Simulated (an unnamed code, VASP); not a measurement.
**HgTe in VASP and in the unnamed code**

File INCAR:

```
PREC = Accurate
ENCUT = 520
EDIFF = 1E-6
ISMEAR = 0
SIGMA = 0.02
LREAL = False
LASPH = True
NELM = 100
ALGO = Normal
ISIF = 2
LWAVE = False
LCHARG = False
GGA = PS
NBANDS = 36
```

File KPOINTS:

```
Automatic mesh
0
Gamma
  12 12 4
```

File POSCAR:

```
HgTe
1.0
    4.6483001232      0.0000000000      0.0000000000
   -2.3241500616      4.0255459911      0.0000000000
    0.0000000000      0.0000000000      9.8839759033
Hg Te
3 3
Direct
    0.3559816755      0.3559816755      0.0000000000
    0.0000000000      0.6440183245      0.6666666667
    0.6440183245      0.0000000000      0.3333333333
    0.4682047599      0.4682047599      0.5000000000
    0.0000000000      0.5317952401      0.1666666667
    0.5317952401      0.0000000000      0.8333333333
```

Input for the unnamed code:

```yaml
crystal:
  lattice:
    - [4.6483001232, 0.0, 0.0]
    - [-2.3241500616, 4.0255459911, 0.0]
    - [0.0, 0.0, 9.8839759033]
  atoms:
    - { symbol: Hg, position: [0.3559816755, 0.3559816755, 0.0] }
    - { symbol: Hg, position: [0.0, 0.6440183245, 0.6666666667] }
    - { symbol: Hg, position: [0.6440183245, 0.0, 0.3333333333] }
    - { symbol: Te, position: [0.4682047599, 0.4682047599, 0.5] }
    - { symbol: Te, position: [0.0, 0.5317952401, 0.1666666667] }
    - { symbol: Te, position: [0.5317952401, 0.0, 0.8333333333] }
basis:
  ecutwfc: 420
kpoints:
  mp_grid: { grid: [12, 12, 4] }
  band_path: { path: [VBM, CBM], npoints: 2 }
hamiltonian:
  xc: pbesol
scf:
  occupations: { method: gaussian, width: 0.02 }
output:
  forces: true
  stress: true
  eigenvalues: true
checkpoint:
  read: start.run
  write: ck
  compress: false
  write_wavefunctions: false
  write_every: 100000
```

Alike in both runs: task single point; functional PBEsol; k mesh 12 × 12 × 4; occupations gaussian, width 0.02 eV; no spin polarisation.

|  | VASP | unnamed code |
| --- | --- | --- |
| version | VASP 6.6.1 | unnamed code |
| potentials or method | VASP PAW PBE potentials, release 64 (Hg, Te), cutoff 520 eV | scalar-relativistic, plane waves, PAW |
| valence electrons in the cell | 54 | 108 |

```csv
,VASP,unnamed code,unnamed code less VASP
gap on the k mesh at the Fermi level (eV),0.29,0.30,+0.014
least direct gap on the mesh (eV),0.32,0.33,+0.017
pressure (GPa),-0.5,-0.7,-0.18
"traceless stress, the component that is largest in VASP (GPa)",0.72,0.71,-0.005
rms of the force components (eV/Å),0.013,0.002,-0.0103
```

VASP's potentials were made for PBE, not for PBEsol. Atom by atom the forces differ by 0.015 eV/Å (rms over components). VASP's potentials hold 54 valence electrons a cell and the unnamed code's 108, so a difference there can come from the potentials and not from the codes.

Spin-orbit coupling is off throughout.

Time and hardware:

- unnamed code: 69 s of wall time on 1 thread of an Intel Xeon 6975P-C (Granite Rapids), started by `dft run input.yaml --threads 1 --pin off --max-ram 2560MiB --backend cpu --events-out ev --progress --plain --runs-dir out`.

Each time is that of a single run on a shared host, so it is rough. A run may also have computed things that aren't shown. The unnamed code was a development build.
